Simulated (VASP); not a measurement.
A run of VASP 6.6.1 is set up as follows.

Contents of INCAR:

```
ALGO     = Normal         # electronic algorithm
EDIFF    = 1E-6           # SCF threshold, eV
ENCUT    = 520            # plane-wave cutoff, eV
GGA      = PE             # functional
ISIF     = 2              # what is computed and relaxed
ISMEAR   = 0              # smearing method
LASPH    = True           # aspherical terms in the spheres
LCHARG   = True           # write CHGCAR
LELF     = True           # ELF
LREAL    = False          # projectors in reciprocal space
LVHAR    = True         
LWAVE    = False          # write WAVECAR
NBANDS   = 35             # bands
NELM     = 60             # most SCF steps
PREC     = Accurate       # precision mode
SIGMA    = 0.1            # smearing width, eV
```

KPOINTS

```
k-points
0
Gamma
  6 6 4
```

POSCAR

```
Pb3O2
1.0
    4.2747239194      0.0000000000      0.0000000000
   -2.1373619597      3.7020195084      0.0000000000
    0.0000000000      0.0000000000      6.6507760472
Pb O
3 2
Direct
    0.0000000000      0.0000000000      0.0000000000
    0.3333333333      0.6666666667      0.6450000000
    0.6666666667      0.3333333333      0.3550000000
    0.3333333333      0.6666666667      0.2450000000
    0.6666666667      0.3333333333      0.7550000000
```

Potentials or basis: VASP PAW PBE potentials, release 64 (Pb_d, O).

Command:

```console
$ cat potpaw_PBE.64/Pb_d/POTCAR potpaw_PBE.64/O/POTCAR > POTCAR
$ mpirun -np 1 vasp_std > vasp.out
```

**Question.** Predict the largest force.

**Answer.** 0.733 eV/Å.

**Question.** Predict the pressure.

**Answer.** 3.4 GPa.

Stress tensor (GPa, compression positive):
```
1.69 0.00 0.00
0.00 1.69 0.00
0.00 0.00 6.77
```

Caveat: the stress differs along the axes, from 2 to 7 GPa.

Cost: the PBE single point behind this (5 atoms in its input) took 58 s of wall time on one MPI rank of AMD EPYC 9R45 (Zen 5). The host was shared with other jobs.
